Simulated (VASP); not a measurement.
The system is LaP.

```
La P
1.0
     0.00000    3.31641    3.31641
     3.31641    0.00000    3.31641
     3.31641    3.31641    0.00000
La P
1 1
Direct
  0.00000 0.00000 0.00000
  0.25000 0.25000 0.25000
```

Base run:

| Quantity | Value |
| --- | --- |
| Program | VASP 6.6.1 |
| Functional | HSE06 |
| Potentials or basis | VASP PAW PBE potentials, release 64 (La, P) |
| Cutoff | 400 eV |
| k mesh | 4 × 4 × 4 |
| Occupations | gaussian, width 0.01 eV |
| Spin | no spin polarisation |

Its results: band gap on the k mesh 2.11 eV; pressure -0.4 GPa.

Problem. The run is repeated on the same cell with these changes: functional from HSE06 to r2SCAN; cutoff from 400 eV to 550 eV. What comes out?

Solution. Band gap on the k mesh 1.74 eV; pressure -0.2 GPa.

Caveats: the structure was generated, so it needn't be the stable form of LaP; the PAW data sets were made with another functional, which shifts forces and pressure a little; spin-orbit coupling is left out, which moves the levels of the heavy elements.

A k mesh can miss the band edges.

Wall-clock times with 2 atoms in the input: r2SCAN single point, 69 s; HSE06 single point, 5.4 min. They ran on one MPI rank of Intel Xeon (Emerald Rapids). Launch command: `mpirun -np 1 vasp_std > vasp.out`. This isn't a like-for-like benchmark. The hosts were shared with other jobs, which can slow a run.
